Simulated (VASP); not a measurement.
Te5Mo: single point with PBE

The system is Te5Mo.

```xyz
6
Lattice="6.5145 0.0000 0.0000 -3.2572 5.6417 0.0000 0.0000 0.0000 5.3379" Properties=species:S:1:pos:R:3 pbc="T T T"
Te    0.0000    3.7611    0.0000
Te    3.2572    1.8806    0.0000
Te    3.2572    0.0000    2.6689
Te    1.6286    2.8209    2.6689
Te   -1.6286    2.8209    2.6689
Mo    0.0000    0.0000    0.0000
```

The cell was generated, and may not be a known phase.

* Program: VASP 6.6.1
* Task: single point
* Functional: PBE
* Potentials or basis: VASP PAW PBE potentials, release 64 (Te, Mo_sv)
* Cutoff: 500 eV
* k mesh: 3 × 3 × 4
* Occupations: gaussian, width 0.1 eV
* Spin: collinear spin
* Starting moments: [0.0, 0.0, 0.0, 0.0, 0.0, 1.0] μB
* Dipole correction: no
* Further INCAR settings: ALGO = Normal; EDIFF = 1e-06; NBANDS = 35

* Pressure: -0.4 GPa
* Net moment: 4.79 μB per cell
* Site moments: Te -0.08, +0.04 (each value once); Mo +3.89 μB
* Valence electrons inside the program's atomic spheres: Te 3.25, 3.26 (each value once); Mo 12.05

Stress tensor (GPa, compression positive):
```
 0.32  0.00  0.00
 0.00  0.32  0.00
 0.00  0.00 -1.95
```

Levels at points of the mesh, in eV from the Fermi level:
Spin up:
```csv
k point,band 22,band 23,band 24,band 25,band 26,band 27
"(0.00, 0.00, 0.00)",-0.67,-0.29,-0.29,-0.23,-0.23,1.49
"(0.00, 0.00, 0.50)",-0.62,-0.62,0.33,1.09,1.56,1.67
```
Spin down:
```csv
k point,band 18,band 19,band 20,band 21,band 22,band 23
"(0.00, 0.00, 0.00)",-1.67,-0.31,-0.31,0.60,1.53,1.81
"(0.00, 0.00, 0.50)",-1.07,1.06,1.55,1.55,1.60,1.74
```

Run time: 3.5 min on 1 thread of Intel(R) Xeon(R) Processor (Emerald Rapids), on a shared host, peak memory 0.4 GiB.

Caveat: the k points lie up to 0.37 Å⁻¹ apart; spin-orbit coupling is left out, which moves the levels of the heavy elements.
